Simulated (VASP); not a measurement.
Here is a VASP 6.6.1 calculation.

File INCAR:

```
SYSTEM = KBr
  PREC = Accurate
  ENCUT = 500
  EDIFF = 1E-6
  ISMEAR = -1
  SIGMA = 0.0127
  LREAL = .FALSE.
  LASPH = .TRUE.
  NELM = 120
  ALGO = Normal
  ISIF = 2
  LWAVE = .FALSE.
  LCHARG = .TRUE.
  GGA = PE
  LELF = .TRUE.
  LVHAR = .TRUE.
  NBANDS = 15
  GGA_COMPAT = .FALSE.
```

File KPOINTS:

```
Automatic mesh
0
G
  8 8 8
  0 0 0
```

Contents of POSCAR:

```
KBr
1.0
    0.0000000000      3.3509893999      3.3509893999
    3.3509893999      0.0000000000      3.3509893999
    3.3509893999      3.3509893999      0.0000000000
K Br
1 1
Direct
    0.0000000000      0.0000000000      0.0000000000
    0.5000000000      0.5000000000      0.5000000000
```

Potentials or basis: VASP PAW PBE potentials, release 64 (K_sv, Br).

Launch:

```console
$ cat potpaw_PBE.64/K_sv/POTCAR potpaw_PBE.64/Br/POTCAR > POTCAR
$ mpirun -np 1 vasp_std > vasp.out
```

(1) What does it give for the band gap on the k mesh?

(2) What does it give for the pressure?

## Answers

(1) 4.31 eV.

(2) 0.0 GPa.

The PBE single point behind this (2 atoms in its input) took 35 s of wall time on one MPI rank of Intel Xeon 8481C. The host was shared with other jobs.
